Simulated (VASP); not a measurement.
Wanted: the native input for a VASP 6.6.1 run.

| Item | Value |
| --- | --- |
| Task | single point |
| Functional | PBEsol |
| Potentials or basis | VASP PAW PBE potentials, release 64 (In_d, Sb) |
| Cutoff | 520 eV |
| k mesh | 12 × 12 × 12 |
| Occupations | gaussian, width 0.15 eV |
| Spin | no spin polarisation |
| Dipole correction | no |
| Further INCAR settings | ALGO = Normal; EDIFF = 1e-06; NBANDS = 16 |

The structure of InSb lies in POSCAR:

```
InSb
1.0
    0.0000000000      3.2391000000      3.1419270000
    3.2391000000      0.0000000000      3.1419270000
    3.2391000000      3.2391000000      0.0000000000
In Sb
1 1
Direct
    0.0000000000      0.0000000000      0.0000000000
    0.7500000000      0.7500000000      0.7500000000
```

This cell differs from its parent crystal: strain +0.000 along x and y, -0.030 along z.

The input as run:

INCAR

```
SYSTEM = InSb
PREC     = Accurate       ! precision mode
ENCUT    = 520            ! plane-wave cutoff, eV
EDIFF    = 1E-6           ! SCF threshold, eV
ISMEAR   = 0              ! smearing method
SIGMA    = 0.15           ! smearing width, eV
LREAL    = .False.        ! projectors in reciprocal space
LASPH    = .True.         ! aspherical terms in the spheres
NELM     = 60             ! most SCF steps
ALGO     = Normal         ! electronic algorithm
ISIF     = 2              ! what is computed and relaxed
LWAVE    = .False.        ! write WAVECAR
LCHARG   = .True.         ! write CHGCAR
GGA      = PS             ! functional
LELF     = .True.         ! ELF
LVHAR    = .True.       
NBANDS   = 16             ! bands
```

KPOINTS

```
regular mesh
0
Gamma
  12 12 12
  0 0 0
```

Potentials or basis: VASP PAW PBE potentials, release 64 (In_d, Sb).

The run is started by

```console
$ cat potpaw_PBE.64/In_d/POTCAR potpaw_PBE.64/Sb/POTCAR > POTCAR
$ mpirun -np 1 vasp_std > vasp.out
```

It gave:

```
Pressure               : 2.4 GPa
Band gap on the k mesh : 0.15 eV
```

Caveat: the cell differs from its parent crystal (strain +0.000 along x and y, -0.030 along z); the smearing spreads over this small gap; semilocal functionals underestimate gaps, and a narrow one can read as zero; the PAW data sets were made with another functional, which shifts forces and pressure a little; spin-orbit coupling is left out, which moves the levels of the heavy elements.

Run time: 3 min on 1 thread of Intel(R) Xeon(R) Platinum 8375C CPU @ 2.90GHz (Ice Lake), with other jobs on the host, peak memory 0.33 GiB.
